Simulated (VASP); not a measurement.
# EuPt3 (Fm-3m) in VASP: density of states with PBEsol

Aim: the density of states of EuPt3 with PBEsol.

Program: VASP 6.6.1. These are calculated values, not measurements. Logs are shortened: lines on timing, memory, paths and dates and some standing lists are left out, and cuts for length are marked.

**1. The cell of the first run**

The structure is cubic, space group Fm-3m (No. 225). Conventional cell: a = 6.574 Å, b = 6.574 Å, c = 6.574 Å, α = 90.00°, β = 90.00°, γ = 90.00°. Eu (site symmetry m-3m) has 14 Pt at 2.85 to 3.29 Å within 3.8 Å. Within 3.8 Å of Pt (site symmetry m-3m) lie 8 Pt at 2.85 Å and 6 Eu at 3.29 Å. Within 3.8 Å of Pt (site symmetry -43m) lie 4 Eu at 2.85 Å and 10 Pt at 2.85 to 3.29 Å.

**2. Density of states, PBEsol, collinear spin, ferromagnetic start**

File POSCAR:

```
EuPt3
1.0
    0.0000000000      3.2871274156      3.2871274156
    3.2871274156      0.0000000000      3.2871274156
    3.2871274156      3.2871274156      0.0000000000
Eu Pt
1 3
Direct
    0.0000000000      0.0000000000      0.0000000000
    0.5000000000      0.5000000000      0.5000000000
    0.2500000000      0.2500000000      0.2500000000
    0.7500000000      0.7500000000      0.7500000000
```

File INCAR.step1:

```
SYSTEM = EuPt3
  ALGO = Normal
  EDIFF = 1E-7
  ENCUT = 520
  GGA = PS
  ISIF = 2
  ISMEAR = 0
  ISPIN = 2
  LASPH = .True.
  LCHARG = .True.
  LMAXMIX = 6
  LREAL = .False.
  LWAVE = .False.
  MAGMOM = 7.02 0 0 0
  NBANDS = 36
  NELM = 150
  PREC = Accurate
  SIGMA = 0.05
```

File KPOINTS.step1:

```
k-points
0
Gamma
  8 8 8
  0 0 0
```

File INCAR.step2:

```
SYSTEM = EuPt3
  ALGO = Normal
  EDIFF = 1E-7
  ENCUT = 520
  GGA = PS
  ICHARG = 11
  ISIF = 2
  ISMEAR = -5
  ISPIN = 2
  LASPH = .True.
  LCHARG = .False.
  LMAXMIX = 6
  LORBIT = 10
  LREAL = .False.
  LWAVE = .False.
  MAGMOM = 7.02 0 0 0
  NBANDS = 36
  NEDOS = 1001
  NELM = 150
  PREC = Accurate
  SIGMA = 0.05
```

File KPOINTS.step2:

```
k-points
0
Gamma
  12 12 12
  0 0 0
```

Potentials or basis: VASP PAW PBE potentials, release 64 (Eu, Pt).

Launch:

```sh
$ cat potpaw_PBE.64/Eu/POTCAR potpaw_PBE.64/Pt/POTCAR > POTCAR
$ cp INCAR.step1 INCAR
$ cp KPOINTS.step1 KPOINTS
$ mpirun -np 1 vasp_std > vasp.out
$ cp INCAR.step2 INCAR
$ cp KPOINTS.step2 KPOINTS
$ mpirun -np 1 vasp_std > vasp.out
```

OUTCAR:

```text
SYSTEM = EuPt3
   EDIFF = 1E-7
   ENCUT = 520
   GGA = PS
   ICHARG = 11
   ISIF = 2
   ISMEAR = -5
   ISPIN = 2
   LASPH = .True.
   LORBIT = 10
   LREAL = .False.
   NELM = 150
   PREC = Accurate

 ion  position               nearest neighbor table
   1  0.000  0.000  0.000-   4 2.85   4 2.85   4 2.85   3 2.85   3 2.85   3 2.85   4 2.85   3 2.85
                             2 3.29   2 3.29   2 3.29   2 3.29   2 3.29   2 3.29
   2  0.500  0.500  0.500-   3 2.85   3 2.85   3 2.85   4 2.85   4 2.85   4 2.85   4 2.85   3 2.85
                             1 3.29   1 3.29   1 3.29   1 3.29   1 3.29   1 3.29
   3  0.250  0.250  0.250-   1 2.85   1 2.85   1 2.85   2 2.85   2 2.85   2 2.85   2 2.85   1 2.85
                             4 3.29   4 3.29   4 3.29   4 3.29   4 3.29   4 3.29
   4  0.750  0.750  0.750-   2 2.85   2 2.85   2 2.85   1 2.85   1 2.85   1 2.85   2 2.85   1 2.85
                             3 3.29   3 3.29   3 3.29   3 3.29   3 3.29   3 3.29

  LATTYP: Found a face centered cubic cell.
 ALAT       =     6.5742548312

  Lattice vectors:

 A1 = (   0.0000000000,   3.2871274156,   3.2871274156)
 A2 = (   3.2871274156,   0.0000000000,   3.2871274156)
 A3 = (   3.2871274156,   3.2871274156,   0.0000000000)

Analysis of symmetry for initial positions (statically):
=====================================================================
 Subroutine PRICEL returns:
 Original cell was already a primitive cell.

 Routine SETGRP: Setting up the symmetry group for a
 face centered cubic supercell.

 Subroutine GETGRP returns: Found 48 space group operations
 (whereof 48 operations were pure point group operations)
 out of a pool of 48 trial point group operations.

The static configuration has the point symmetry O_h .

Analysis of symmetry for dynamics (positions and initial velocities):
=====================================================================
 Subroutine PRICEL returns:
 Original cell was already a primitive cell.

 Routine SETGRP: Setting up the symmetry group for a
 face centered cubic supercell.

 Subroutine GETGRP returns: Found 48 space group operations
 (whereof 48 operations were pure point group operations)
 out of a pool of 48 trial point group operations.

The dynamic configuration has the point symmetry O_h .

Analysis of structural, dynamic, and magnetic symmetry:
=====================================================================
 Subroutine PRICEL returns:
 Original cell was already a primitive cell.

 Routine SETGRP: Setting up the symmetry group for a
 face centered cubic supercell.
[... 141 lines left out ...]
   LRPA    =     F    only Hartree local field effects (RPA)
 spin polarized calculation
 Fermi weights with tetrahedron method with Bloechl corrections
  energy-cutoff  :      520.00
  volume of cell :       71.04
 maximum number of plane-waves:      1932

 number of electron      46.9999995 magnetization       6.5411453

 Free energy of the ion-electron system (eV)
  ---------------------------------------------------
  ext. energy  EPLUGINS =         0.00000000
  ---------------------------------------------------
  free energy    TOTEN  =       -34.11477126 eV

  energy without entropy =      -34.11477126  energy(sigma->0) =      -34.11477126

 E-fermi :   7.9307     XC(G=0): -12.7934

 val. band max:        8.0020901058   @ k =  -0.3333   0.5000   0.1667
 cond. band min:       7.9001144207   @ k =  -0.4167   0.5000   0.0833
 fundamental gap:     -0.1019756851
 Fermi energy:         7.9307084470

 spin component 1

 k-point     1 :       0.0000    0.0000    0.0000
  band No.  band energies     occupation
      1     -32.8033      1.00000
      2     -11.6023      1.00000
      3     -11.6023      1.00000
      4     -11.6023      1.00000
      5      -0.1172      1.00000
      6       2.6894      1.00000
[... 901 lines left out ...]
     34      14.7223      0.00000
     35      15.3474      0.00000

 [... further k-points ...]

 spin component 2

 k-point     1 :       0.0000    0.0000    0.0000
  band No.  band energies     occupation
      1     -29.9255      1.00000
      2      -9.5686      1.00000
      3      -9.5686      1.00000
      4      -9.5686      1.00000
      5       0.0560      1.00000
      6       2.7584      1.00000
[... 901 lines left out ...]
     34      15.2127      0.00000
     35      15.9641      0.00000

 [... further k-points ...]

 [bands above 35 left out]

------------------------ aborting loop because EDIFF is reached ----------------------------------------

  FORCE on cell =-STRESS in cart. coord.  units (eV):
  Direction    XX          YY          ZZ          XY          YZ          ZX
  --------------------------------------------------------------------------------------
  -------------------------------------------------------------------------------------
  Total        0.6261254      0.6261254      0.6261254      0.0000000      0.0000000     -0.0000000
  in kB       14.1218732     14.1218732     14.1218732      0.0000000      0.0000000     -0.0000000
  external PRESSURE =      14.1218732 kB  Pullay stress =       0.0000000 kB

 VOLUME and BASIS-vectors are now :
 -----------------------------------------------------------------------------
  energy-cutoff  :      520.00
  volume of cell :       71.04
      direct lattice vectors                 reciprocal lattice vectors
     0.000000000  3.287127416  3.287127416    -0.152108494  0.152108494  0.152108494
     3.287127416  0.000000000  3.287127416     0.152108494 -0.152108494  0.152108494
     3.287127416  3.287127416  0.000000000     0.152108494  0.152108494 -0.152108494

 POSITION                                       TOTAL-FORCE (eV/Angst)
 -----------------------------------------------------------------------------------
      0.00000      0.00000      0.00000        -0.000000     -0.000000     -0.000000
      3.28713      3.28713      3.28713        -0.000000     -0.000000     -0.000000
      1.64356      1.64356      1.64356         0.000000      0.000000     -0.000000
      4.93069      4.93069      4.93069        -0.000000      0.000000      0.000000
 -----------------------------------------------------------------------------------
    total drift:                               -0.000000      0.000000      0.000000

  FREE ENERGIE OF THE ION-ELECTRON SYSTEM (eV)
  ---------------------------------------------------
  free  energy   TOTEN  =       -34.1147712631 eV

  energy  without entropy=      -34.1147712631  energy(sigma->0) =      -34.11477126

 total charge

# of ion       s       p       d       f       tot
--------------------------------------------------
    1        2.079   5.714   0.628   6.443  14.864
    2        0.624   0.441   8.074   0.000   9.139
    3        0.655   0.389   8.191   0.000   9.235
    4        0.655   0.389   8.191   0.000   9.235
--------------------------------------------------
tot          4.014   6.932  25.084   6.443  42.473

 magnetization (x)

# of ion       s       p       d       f       tot
--------------------------------------------------
    1       -0.001  -0.076   0.109   6.317   6.349
    2        0.011   0.009   0.005   0.000   0.025
    3        0.016   0.027  -0.055   0.000  -0.012
    4        0.016   0.027  -0.055   0.000  -0.012
--------------------------------------------------
tot          0.043  -0.012   0.004   6.317   6.351
```

OUTCAR.step1:

```text
SYSTEM = EuPt3
   EDIFF = 1E-7
   ENCUT = 520
   GGA = PS
   ISIF = 2
[... 2080 lines left out ...]
      0.00000      0.00000      0.00000        -0.000000     -0.000000     -0.000000
      3.28713      3.28713      3.28713        -0.000000     -0.000000     -0.000000
      1.64356      1.64356      1.64356         0.000000      0.000000      0.000000
      4.93069      4.93069      4.93069         0.000000     -0.000000      0.000000
 -----------------------------------------------------------------------------------
    total drift:                               -0.000000      0.000000      0.000000

  FREE ENERGIE OF THE ION-ELECTRON SYSTEM (eV)
  ---------------------------------------------------
  free  energy   TOTEN  =       -34.1137824799 eV

  energy  without entropy=      -34.1026172923  energy(sigma->0) =      -34.10819989
```

Run time: 7.3 min. Hardware: 1 thread of Intel Xeon 6975P-C (Granite Rapids), shared host; peak memory 0.45 GiB.

Results:

* Net moment: 6.54 μB per cell
* Site moments: Eu +6.35; Pt +0.03, -0.01 μB
* Valence electrons inside the program's atomic spheres: Eu 14.86; Pt 9.14, 9.23

Caveat: the PAW data sets were made with another functional, which shifts forces and pressure a little; spin-orbit coupling is left out, which moves the levels of the heavy elements; without U or exact exchange the f levels are misplaced, which can close gaps and shift moments and volumes; tetrahedron occupations give inexact forces and stress in metals.
